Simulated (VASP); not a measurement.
Set up this calculation in VASP 6.6.1, as the native input.

| Item | Value |
| --- | --- |
| Task | single point |
| Functional | PBE |
| Dispersion | D3(BJ) |
| Potentials or basis | VASP PAW PBE potentials, release 64 (K_sv) |
| Cutoff | 520 eV |
| k mesh | 12 × 12 × 4 |
| Occupations | gaussian, width 0.1 eV |
| Spin | no spin polarisation |
| Dipole correction | no |
| Further INCAR settings | ALGO = Fast; EDIFF = 1e-07; NBANDS = 26 |

The structure of K lies in POSCAR:

```
K
1.0
    4.6146036413      0.0000000000      0.0000000000
   -2.3073018206      3.9963639817      0.0000000000
    0.0000000000      0.0000000000     14.8620545651
K
4
Direct
    0.0000000000      0.0000000000      0.0000000000
    0.3333333333      0.6666666667      0.7500000000
    0.0000000000      0.0000000000      0.5000000000
    0.6666666667      0.3333333333      0.2500000000
```

This isn't the form of K at room conditions, which is bcc.

This cell differs from its parent crystal: strain along c alone, the other axes held: -1.0 %.

One way to write it, as run:

INCAR

```
SYSTEM = K
ALGO     = Fast           ! electronic algorithm
EDIFF    = 1E-7           ! SCF threshold, eV
ENCUT    = 520            ! plane-wave cutoff, eV
GGA      = PE             ! functional
ISIF     = 2              ! what is computed and relaxed
ISMEAR   = 0              ! smearing method
IVDW     = 12             ! dispersion correction
LASPH    = .True.         ! aspherical terms in the spheres
LCHARG   = .True.         ! write CHGCAR
LELF     = .True.         ! ELF
LREAL    = .False.        ! projectors in reciprocal space
LVHAR    = .True.       
LWAVE    = .False.        ! write WAVECAR
NBANDS   = 26             ! bands
NELM     = 80             ! most SCF steps
PREC     = Accurate       ! precision mode
SIGMA    = 0.1            ! smearing width, eV
```

KPOINTS

```
k-points
0
Gamma
  12 12 4
  0 0 0
```

Potentials or basis: VASP PAW PBE potentials, release 64 (K_sv).

Launch:

```bash
$ cat potpaw_PBE.64/K_sv/POTCAR > POTCAR
$ mpirun -np 1 vasp_std > vasp.out
```

It gave:

```json
{
  "Pressure": "0.0 GPa",
  "Band gap on the k mesh": "zero (bands 18 and 19 overlap by 2.38 eV)",
  "Dispersion energy per atom": "-0.121 eV"
}
```

Caveat: the cell differs from its parent crystal (strain along c alone, the other axes held: -1.0 %).

Run time: 6 min on 1 thread of AMD EPYC 9R45 96-Core Processor (Zen 5) (shared host), peak memory 0.52 GiB.
